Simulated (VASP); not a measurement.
**GaAs: relaxation of cell and atoms with PBE**

GaAs:

```
Ga As
1.0
     0.00000    2.88346    2.88346
     2.88346    0.00000    2.88346
     2.88346    2.88346    0.00000
Ga As
1 1
Direct
  0.00000 0.00000 0.00000
  0.50000 0.50000 0.50000
```

```json
{"Program": "VASP 6.6.1", "Task": "relaxation of cell and atoms", "Functional": "PBE", "Potentials or basis": "VASP PAW PBE potentials, release 64 (Ga_d, As)", "Cutoff": "600 eV", "k mesh": "6 × 6 × 6", "Occupations": "gaussian, width 0.1 eV", "Spin": "no spin polarisation", "Dipole correction": "no", "Further INCAR settings": "ALGO = Normal; EDIFF = 1e-06; IBRION = 2; EDIFFG = -0.04; NSW = 90; ISIF = 3"}
```

```json
{"Relaxed volume": "19.69 Å³/atom", "Relaxed cell": "a = 3.819 Å, b = 3.819 Å, c = 3.819 Å, α = 60.00°, β = 60.00°, γ = 60.00°", "Space group after relaxing (to 0.1 Å)": "Fm-3m (No. 225)", "Energy gained by relaxing": "145.1 meV/atom", "Ionic steps": "2", "Pressure after relaxing": "-0.1 GPa", "Band gap on the k mesh": "zero (bands 9 and 10 overlap by 3.13 eV)"}
```

Step by step:
```
step  energy change (eV)  largest force (eV/Å)  pressure (GPa)  volume (Å³)
   1              0.0000                0.0000           -8.80        47.95
   2             -0.2902                0.0000           -0.14        39.38
```

Final structure:
```yaml
crystal:
  lattice:
    - [0.00000, 2.70021, 2.70021]
    - [2.70021, 0.00000, 2.70021]
    - [2.70021, 2.70021, 0.00000]
  atoms:
    - { symbol: Ga, position: [0.00000, 0.00000, 0.00000] }
    - { symbol: As, position: [0.50000, 0.50000, 0.50000] }
```

Levels at points of the mesh, in eV from the Fermi level:
| k point | band 7 | band 8 | band 9 | band 10 | band 11 | band 12 |
| --- | --- | --- | --- | --- | --- | --- |
| (0.00, 0.00, 0.00) | -0.28 | -0.05 | -0.05 | -0.05 | 7.44 | 7.44 |
| (0.50, 0.00, 0.00) | -7.66 | 0.15 | 0.15 | 2.54 | 2.84 | 2.84 |
| (0.50, 0.50, 0.00) | -5.53 | -3.76 | -2.60 | -2.60 | 3.53 | 9.84 |

It took 24 s on 1 thread of Intel(R) Xeon(R) Platinum 8488C (Sapphire Rapids) (shared host), peak memory 0.21 GiB.

Caveat: the volume moved by over 15 % at a fixed basis, so the end points are rough.
